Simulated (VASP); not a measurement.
Set up this calculation in VASP 6.6.1, as the native input.

```
Task                   : single point
Functional             : r2SCAN
Potentials or basis    : VASP PAW PBE potentials, release 64 (Rh_pv, Pd)
Cutoff                 : 550 eV
k mesh                 : 9 × 9 × 13
Occupations            : fermi-dirac, width 0.1 eV
Spin                   : no spin polarisation
Dipole correction      : no
Further INCAR settings : ALGO = Normal; EDIFF = 1e-06; NBANDS = 24
```

The system is Pd2Rh.

```
CELL_PARAMETERS angstrom
3.88447 0.00000 0.00000
0.00000 3.88447 0.00000
0.00000 0.00000 2.55892
ATOMIC_POSITIONS crystal
Rh 0.00000 0.00000 0.00000
Pd 0.00000 0.50000 0.50000
Pd 0.50000 0.00000 0.50000
```

The input as run:

POSCAR

```
Pd2Rh
1.0
    3.8844690000      0.0000000000      0.0000000000
    0.0000000000      3.8844690000      0.0000000000
    0.0000000000      0.0000000000      2.5589190000
Rh Pd
1 2
Direct
    0.0000000000      0.0000000000      0.0000000000
    0.0000000000      0.5000000000      0.5000000000
    0.5000000000      0.0000000000      0.5000000000
```

INCAR.step1

```
SYSTEM = Pd2Rh
PREC     = Accurate       ! precision mode
ENCUT    = 550            ! plane-wave cutoff, eV
ISMEAR   = -1             ! smearing method
SIGMA    = 0.1            ! smearing width, eV
LREAL    = .False.        ! projectors in reciprocal space
LASPH    = .True.         ! aspherical terms in the spheres
NELM     = 120            ! most SCF steps
NBANDS   = 24             ! bands
GGA      = PE             ! functional
ALGO     = Normal         ! electronic algorithm
EDIFF    = 1E-5           ! SCF threshold, eV
LWAVE    = .True.         ! write WAVECAR
LCHARG   = .False.        ! write CHGCAR
GGA_COMPAT= .False.
```

INCAR.step2

```
SYSTEM = Pd2Rh
PREC     = Accurate       ! precision mode
ENCUT    = 550            ! plane-wave cutoff, eV
EDIFF    = 1E-6           ! SCF threshold, eV
ISMEAR   = -1             ! smearing method
SIGMA    = 0.1            ! smearing width, eV
LREAL    = .False.        ! projectors in reciprocal space
LASPH    = .True.         ! aspherical terms in the spheres
NELM     = 120            ! most SCF steps
ALGO     = Normal         ! electronic algorithm
ISIF     = 2              ! what is computed and relaxed
LWAVE    = .False.        ! write WAVECAR
LCHARG   = .False.        ! write CHGCAR
METAGGA  = R2SCAN         ! meta-GGA
LMIXTAU  = .True.       
NBANDS   = 24             ! bands
ISTART   = 1            
GGA_COMPAT= .False.
```

KPOINTS

```
Automatic mesh
0
Gamma
  9 9 13
  0 0 0
```

Potentials or basis: VASP PAW PBE potentials, release 64 (Rh_pv, Pd).

The run is started by

```sh
$ cat potpaw_PBE.64/Rh_pv/POTCAR potpaw_PBE.64/Pd/POTCAR > POTCAR
$ cp INCAR.step1 INCAR
$ mpirun -np 1 vasp_std > vasp.out
$ cp INCAR.step2 INCAR
$ mpirun -np 1 vasp_std > vasp.out
```

Results of the run:

The pressure is 109.6 GPa and the band gap on the k mesh is zero (an odd number of electrons rules out a gap without spin polarisation).

Caveat: the cell stands under pressure; the PAW data sets were made with another functional, which shifts forces and pressure a little.

Run time: 4.7 min on 1 thread of Intel Xeon 8481C, on a shared host, peak memory 0.23 GiB.
